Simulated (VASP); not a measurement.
# CrAs3Rh (Pm-3m) in VASP: single point with r2SCAN

Aim: the single point of CrAs3Rh with r2SCAN.

Program: VASP 6.6.1. These are calculated values, not measurements. Logs are shortened: lines on timing, memory, paths and dates and some standing lists are left out, and cuts for length are marked.

### 1 The cell of the first run

Symmetry: Pm-3m, No. 221, cubic system. The conventional cell has a = 4.352 Å, b = 4.352 Å, c = 4.352 Å, α = 90.00°, β = 90.00°, γ = 90.00°. Cr (site symmetry m-3m) has 6 As at 2.18 Å within 2.9 Å. As (site symmetry 4/mmm) has 2 Cr at 2.18 Å within 2.9 Å. Within 4.1 Å of Rh (site symmetry m-3m) lie 12 As at 3.08 Å and 8 Cr at 3.77 Å.

### 2 Single point, r2SCAN, collinear spin, ferromagnetic start

POSCAR reads:

```
CrAs3Rh
1.0
    4.3519914382      0.0000000000      0.0000000000
    0.0000000000      4.3519914382      0.0000000000
    0.0000000000      0.0000000000      4.3519914382
Cr As Rh
1 3 1
Direct
    0.5000000000      0.5000000000      0.5000000000
    0.0000000000      0.5000000000      0.5000000000
    0.5000000000      0.0000000000      0.5000000000
    0.5000000000      0.5000000000      0.0000000000
    0.0000000000      0.0000000000      0.0000000000
```

INCAR.step1 reads:

```
SYSTEM = CrAs3Rh
PREC     = Accurate       ! precision mode
ENCUT    = 550            ! plane-wave cutoff, eV
ISMEAR   = 0              ! smearing method
SIGMA    = 0.1            ! smearing width, eV
LREAL    = .False.        ! projectors in reciprocal space
LASPH    = .True.         ! aspherical terms in the spheres
NELM     = 200            ! most SCF steps
ISPIN    = 2              ! spin polarisation
MAGMOM   = 3 0 0 0 0      ! initial moments
LMAXMIX  = 4              ! l up to which the mixer works
NBANDS   = 33             ! bands
GGA      = PE             ! functional
ALGO     = Normal         ! electronic algorithm
EDIFF    = 1E-5           ! SCF threshold, eV
LWAVE    = .True.         ! write WAVECAR
LCHARG   = .False.        ! write CHGCAR
GGA_COMPAT= .False.
```

INCAR.step2 reads:

```
SYSTEM = CrAs3Rh
PREC     = Accurate       ! precision mode
ENCUT    = 550            ! plane-wave cutoff, eV
EDIFF    = 1E-6           ! SCF threshold, eV
ISMEAR   = 0              ! smearing method
SIGMA    = 0.1            ! smearing width, eV
LREAL    = .False.        ! projectors in reciprocal space
LASPH    = .True.         ! aspherical terms in the spheres
NELM     = 200            ! most SCF steps
ALGO     = Normal         ! electronic algorithm
ISIF     = 2              ! what is computed and relaxed
LWAVE    = .False.        ! write WAVECAR
LCHARG   = .False.        ! write CHGCAR
ISPIN    = 2              ! spin polarisation
MAGMOM   = 3 0 0 0 0      ! initial moments
LORBIT   = 11             ! projections on sites
LMAXMIX  = 4              ! l up to which the mixer works
METAGGA  = R2SCAN         ! meta-GGA
LMIXTAU  = .True.       
NBANDS   = 33             ! bands
ISTART   = 1            
GGA_COMPAT= .False.
```

KPOINTS reads:

```
Automatic mesh
0
Gamma
  4 4 4
  0 0 0
```

Potentials or basis: VASP PAW PBE potentials, release 64 (Cr_pv, As, Rh_pv).

Run with:

```console
$ cat potpaw_PBE.64/Cr_pv/POTCAR potpaw_PBE.64/As/POTCAR potpaw_PBE.64/Rh_pv/POTCAR > POTCAR
$ cp INCAR.step1 INCAR
$ mpirun -np 1 vasp_std > vasp.out
$ cp INCAR.step2 INCAR
$ mpirun -np 1 vasp_std > vasp.out
```

OUTCAR:

```text
SYSTEM = CrAs3Rh
   PREC = Accurate
   ENCUT = 550
   EDIFF = 1E-6
   ISMEAR = 0
   LREAL = .False.
   LASPH = .True.
   NELM = 200
   ISIF = 2
   ISPIN = 2
   LORBIT = 11
   METAGGA = R2SCAN
   ISTART = 1

 ion  position               nearest neighbor table
   1  0.500  0.500  0.500-   2 2.18   3 2.18   4 2.18   4 2.18   3 2.18   2 2.18
   2  0.000  0.500  0.500-   1 2.18   1 2.18   5 3.08   5 3.08   5 3.08   5 3.08
   3  0.500  0.000  0.500-   1 2.18   1 2.18   5 3.08   5 3.08   5 3.08   5 3.08
   4  0.500  0.500  0.000-   1 2.18   1 2.18   5 3.08   5 3.08   5 3.08   5 3.08
   5  0.000  0.000  0.000-   2 3.08   3 3.08   4 3.08   2 3.08   3 3.08   2 3.08   4 3.08   2 3.08
                             3 3.08   4 3.08   3 3.08   4 3.08

  LATTYP: Found a simple cubic cell.
 ALAT       =     4.3519914382

  Lattice vectors:

 A1 = (   4.3519914382,   0.0000000000,   0.0000000000)
 A2 = (   0.0000000000,   4.3519914382,   0.0000000000)
 A3 = (   0.0000000000,   0.0000000000,   4.3519914382)

Analysis of symmetry for initial positions (statically):
=====================================================================
 Subroutine PRICEL returns:
 Original cell was already a primitive cell.

 Routine SETGRP: Setting up the symmetry group for a
 simple cubic supercell.

 Subroutine GETGRP returns: Found 48 space group operations
 (whereof 48 operations were pure point group operations)
 out of a pool of 48 trial point group operations.

The static configuration has the point symmetry O_h .

Analysis of symmetry for dynamics (positions and initial velocities):
=====================================================================
 Subroutine PRICEL returns:
 Original cell was already a primitive cell.

 Routine SETGRP: Setting up the symmetry group for a
 simple cubic supercell.

 Subroutine GETGRP returns: Found 48 space group operations
 (whereof 48 operations were pure point group operations)
 out of a pool of 48 trial point group operations.

The dynamic configuration has the point symmetry O_h .

Analysis of structural, dynamic, and magnetic symmetry:
=====================================================================
 Subroutine PRICEL returns:
 Original cell was already a primitive cell.

 Routine SETGRP: Setting up the symmetry group for a
 simple cubic supercell.

 Subroutine GETGRP returns: Found 48 space group operations
 (whereof 48 operations were pure point group operations)
 out of a pool of 48 trial point group operations.

The overall configuration has the point symmetry O_h .

 Subroutine INISYM returns: Found 48 space group operations
 (whereof 48 operations are pure point group operations),
 and found     1 'primitive' translations

----------------------------------------------------------------------------------------

                                     Primitive cell

  volume of cell :      82.4260

  direct lattice vectors                    reciprocal lattice vectors
     4.351991438  0.000000000  0.000000000     0.229779864  0.000000000  0.000000000
     0.000000000  4.351991438  0.000000000     0.000000000  0.229779864  0.000000000
     0.000000000  0.000000000  4.351991438     0.000000000  0.000000000  0.229779864

  length of vectors
     4.351991438  4.351991438  4.351991438     0.229779864  0.229779864  0.229779864

  position of ions in fractional coordinates (direct lattice)
     0.500000000  0.500000000  0.500000000
     0.000000000  0.500000000  0.500000000
     0.500000000  0.000000000  0.500000000
     0.500000000  0.500000000  0.000000000
     0.000000000  0.000000000  0.000000000

  ion indices of the primitive-cell ions
   primitive index   ion index
                 1           1
                 2           2
                 3           3
                 4           4
                 5           5

----------------------------------------------------------------------------------------

 KPOINTS: Automatic mesh

Automatic generation of k-mesh.
[... 24 lines left out ...]
  0.250000  0.000000  0.000000      6.000000
  0.500000  0.000000  0.000000      3.000000
  0.250000  0.250000  0.000000     12.000000
  0.500000  0.250000  0.000000     12.000000
  0.500000  0.500000  0.000000      3.000000
  0.250000  0.250000  0.250000      8.000000
  0.500000  0.250000  0.250000     12.000000
  0.500000  0.500000  0.250000      6.000000
  0.500000  0.500000  0.500000      1.000000
   k-points           NKPTS =     10   k-points in BZ     NKDIM =     10   number of bands    NBANDS=     33
   number of dos      NEDOS =    301   number of ions     NIONS =      5
   total plane-waves  NPLWV =  46656
   dimension x,y,z NGX =    36 NGY =   36 NGZ =   36
   dimension x,y,z NGXF=    72 NGYF=   72 NGZF=   72
   ions per type =               1   3   1
   NGX,Y,Z   is equivalent  to a cutoff of  13.75, 13.75, 13.75 a.u.
   NGXF,Y,Z  is equivalent  to a cutoff of  27.50, 27.50, 27.50 a.u.
 SYSTEM =  CrAs3Rh
   PREC   = accura    normal or accurate (medium, high low for compatibility)
   ISTART =      1    job   : 0-new  1-cont  2-samecut
   ICHARG =      0    charge: 1-file 2-atom 10-const
   ISPIN  =      2    spin polarized calculation?
   LNONCOLLINEAR =      F non collinear calculations
   LSORBIT =      F    spin-orbit coupling
   LASPH  =      T    aspherical Exc in radial PAW
   ENCUT  =  550.0 eV  40.42 Ry    6.36 a.u.   8.32  8.32  8.32*2*pi/ulx,y,z
   NELM   =    200;   NELMIN=  2; NELMDL=  0     # of ELM steps
   EDIFF  = 0.1E-05   stopping-criterion for ELM
   LREAL  =      F    real-space projection
   EDIFFG = 0.1E-04   stopping-criterion for IOM
   NSW    =      0    number of steps for IOM
   IBRION =     -1    ionic relax: 0-MD 1-quasi-New 2-CG
   NFREE  =      0    steps in history (QN), initial steepest desc. (CG)
   ISIF   =      2    stress and relaxation
   ISYM   =      2    0-nonsym 1-usesym 2-fastsym
   POTIM  = 0.5000    time-step for ionic-motion
   TEBEG  =    0.0;   TEEND  =   0.0 temperature during run
   PSTRESS=    0.0 pullay stress
   NELECT =      42.0000    total number of electrons
   NUPDOWN=      -1.0000    fix difference up-down
   EMIN   =  10.00;   EMAX   =-10.00  energy-range for DOS
   EFERMI =   0.00;   METHOD = LEGACY
   ISMEAR =     0;   SIGMA  =   0.10  broadening in eV -4-tet -1-fermi 0-gaus
   EFERMI_NEDOS =   21; number of points for ismear=-14 and -15
   IALGO  =     38    algorithm
   IMIX   =      4    mixing-type and parameters
     AMIX     =   0.40;   BMIX     =  1.00
     AMIX_MAG =   1.60;   BMIX_MAG =  1.00
  volume/ion in A,a.u.               =      16.49       111.25
  Fermi-wavevector in a.u.,A,eV,Ry     =   1.307585  2.470977 23.262946  1.709778
  Thomas-Fermi vector in A             =   2.438310
   LORBIT       =     11    0 simple, 1 ext, 2 COOP (PROOUT), +10 PAW based schemes
   METAGGA = R2SCAN    functional components
   LHFCALC =     F    Hartree Fock is set to
   AEXX    =    0.0000 exact exchange contribution
   IVDW    =     0    specifies the selected vdW correction
   LEPSILON=     F    determine dielectric tensor
   LRPA    =     F    only Hartree local field effects (RPA)
 spin polarized calculation
 Gauss-broadening in eV      SIGMA  =   0.10
  energy-cutoff  :      550.00
  volume of cell :       82.43
 maximum number of plane-waves:      2469
 NGX is ok and might be reduce to    36

 number of electron      42.0000001 magnetization       0.0005218

 Free energy of the ion-electron system (eV)
  ---------------------------------------------------
  ext. energy  EPLUGINS =         0.00000000
  ---------------------------------------------------
  free energy    TOTEN  =       -79.26562328 eV

  energy without entropy =      -79.25064142  energy(sigma->0) =      -79.25813235

 E-fermi :   7.9025     XC(G=0): -12.2036

 val. band max:        7.8428563877   @ k =   0.2500   0.2500   0.0000
 cond. band min:       8.0217225489   @ k =   0.5000   0.2500   0.0000
 fundamental gap:      0.1788661612
 Fermi energy:         7.9025039688

 spin component 1

 k-point     1 :       0.0000    0.0000    0.0000
  band No.  band energies     occupation
      1     -38.7820      1.00000
      2     -38.7820      1.00000
      3     -38.7820      1.00000
      4     -36.9772      1.00000
      5     -36.9772      1.00000
      6     -36.9772      1.00000
[... 349 lines left out ...]
     32      17.3103      0.00000
     33      17.3103      0.00000
 Fermi energy:         7.9025039688

 spin component 2

 k-point     1 :       0.0000    0.0000    0.0000
  band No.  band energies     occupation
      1     -38.7821      1.00000
      2     -38.7821      1.00000
      3     -38.7821      1.00000
      4     -36.9765      1.00000
      5     -36.9765      1.00000
      6     -36.9765      1.00000
[... 349 lines left out ...]
     32      17.3104      0.00000
     33      17.3104      0.00000

------------------------ aborting loop because EDIFF is reached ----------------------------------------

  FORCE on cell =-STRESS in cart. coord.  units (eV):
  Direction    XX          YY          ZZ          XY          YZ          ZX
  --------------------------------------------------------------------------------------
  -------------------------------------------------------------------------------------
  Total        9.0194256      9.0194256      9.0194256     -0.0000000     -0.0000000      0.0000000
  in kB      175.3175388    175.3175388    175.3175388     -0.0000000     -0.0000000      0.0000000
  external PRESSURE =     175.3175388 kB  Pullay stress =       0.0000000 kB

 VOLUME and BASIS-vectors are now :
 -----------------------------------------------------------------------------
  energy-cutoff  :      550.00
  volume of cell :       82.43
      direct lattice vectors                 reciprocal lattice vectors
     4.351991438  0.000000000  0.000000000     0.229779864  0.000000000  0.000000000
     0.000000000  4.351991438  0.000000000     0.000000000  0.229779864  0.000000000
     0.000000000  0.000000000  4.351991438     0.000000000  0.000000000  0.229779864

 POSITION                                       TOTAL-FORCE (eV/Angst)
 -----------------------------------------------------------------------------------
      2.17600      2.17600      2.17600         0.000000      0.000000      0.000000
      0.00000      2.17600      2.17600         0.000000      0.000000      0.000000
      2.17600      0.00000      2.17600         0.000000      0.000000      0.000000
      2.17600      2.17600      0.00000         0.000000      0.000000      0.000000
      0.00000      0.00000      0.00000         0.000000      0.000000      0.000000
 -----------------------------------------------------------------------------------
    total drift:                                0.000000      0.000000      0.000000

  FREE ENERGIE OF THE ION-ELECTRON SYSTEM (eV)
  ---------------------------------------------------
  free  energy   TOTEN  =       -79.2656232847 eV

  energy  without entropy=      -79.2506414184  energy(sigma->0) =      -79.25813235

 total charge

# of ion       s       p       d       tot
------------------------------------------
    1        0.516   6.575   4.748  11.839
    2        1.307   1.463   0.084   2.854
    3        1.307   1.463   0.084   2.854
    4        1.307   1.463   0.084   2.854
    5        0.208   6.057   7.414  13.679
--------------------------------------------------
tot          4.645  17.021  12.414  34.080

 magnetization (x)

# of ion       s       p       d       tot
------------------------------------------
    1        0.000   0.000   0.001   0.001
    2        0.000  -0.000   0.000  -0.000
    3        0.000  -0.000   0.000  -0.000
    4        0.000  -0.000   0.000  -0.000
    5        0.000  -0.000  -0.000  -0.000
--------------------------------------------------
tot          0.000  -0.000   0.001   0.001
```

Wall time 6 min (1 thread of Intel Xeon 8481C, shared host); peak memory 0.29 GiB.

Results:

* Free energy: -79.2656 eV
* Pressure: 17.5 GPa
* Band gap on the k mesh: zero (filled and empty bands overlap)
* Net moment: 0.00 μB per cell
* Valence electrons inside the program's atomic spheres: Cr 11.84; As 2.85; Rh 13.68

Caveat: the k points lie up to 0.36 Å⁻¹ apart, too coarse for converged energies and pressures of a metal; the moments typed at the start vanished in this run; the PAW data sets were made with another functional, which shifts forces and pressure a little.

The gap in the log of VASP goes by the Fermi energy; the results here count the filled bands.